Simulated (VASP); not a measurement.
Crystal: HoO3.

```
Ho O
1.0
     3.67125    0.00000    0.00000
    -1.83563    3.17940    0.00000
     0.00000    0.00000    4.04772
Ho O
1 3
Direct
  0.00000 0.00000 0.50000
  0.33333 0.66667 0.60999
  0.66667 0.33333 0.39001
  0.00000 0.00000 0.00000
```

The cell was generated, and may not be a known phase.

| Quantity | Value |
| --- | --- |
| Program | VASP 6.6.1 |
| Task | relaxation of cell and atoms |
| Functional | PBE |
| Potentials or basis | VASP PAW PBE potentials, release 64 (Ho_3, O), 4f in core |
| Cutoff | 600 eV |
| k mesh | 6 × 6 × 4 |
| Occupations | gaussian, width 0.1 eV |
| Spin | no spin polarisation |

At the start: pressure 36.0 GPa; volume 11.81 Å³/atom.

**Question.** Where does the relaxation end?

**Answer.** Over 13 steps the energy falls by 372.8 meV/atom and the volume is 13.73 Å³/atom (+16.2 %); space group P-3m1 (No. 164, to 0.1 Å) before and after.

The path:
| step | energy change (eV) | largest force (eV/Å) | pressure (GPa) | volume (Å³) |
| --- | --- | --- | --- | --- |
| 1 | 0.0000 | 1.1321 | 35.97 | 47.25 |
| 2 | -0.9311 | 0.0766 | -10.76 | 67.80 |
| 3 | -1.2282 | 0.3737 | -0.29 | 59.78 |
| 4 | -1.2805 | 0.4707 | -1.18 | 59.96 |
| 5 | -1.2934 | 0.5311 | -1.75 | 60.07 |
| 6 | -1.3399 | 0.5926 | -0.32 | 58.68 |
| 7 | -1.4129 | 0.6760 | 4.47 | 54.60 |
| 8 | -1.4357 | 0.5729 | 3.83 | 54.52 |
| 9 | -1.4791 | 0.2309 | 1.90 | 54.29 |
| 10 | -1.4395 | 0.5052 | -1.88 | 53.82 |
| 11 | -1.4855 | 0.0352 | 0.86 | 54.16 |
| 12 | -1.4880 | 0.0362 | 0.66 | 54.35 |
| 13 | -1.4912 | 0.0395 | 0.11 | 54.91 |

Final structure:
```
CELL_PARAMETERS angstrom
3.74528 0.00000 0.00000
-1.87264 3.24350 0.00000
0.00000 0.00000 4.51981
ATOMIC_POSITIONS crystal
Ho 0.00000 0.00000 0.50000
O 0.33333 0.66667 0.68156
O 0.66667 0.33333 0.31844
O 0.00000 0.00000 0.00000
```

Caveat: the k points lie up to 0.35 Å⁻¹ apart in the final cell, too coarse for converged energies and pressures of a metal; the volume moved by over 15 % at a fixed basis, so the end points are rough; an odd number of electrons without spin polarisation forces a metal; a magnetic or distorted state may lie lower; the run has no spin polarisation.

Run time: the PBE cell relaxation behind this (4 atoms in its input) took 2.7 min on one MPI rank of Intel Xeon 6975P-C (Granite Rapids). The command was `mpirun -np 1 vasp_std > vasp.out`. The host was shared with other jobs.
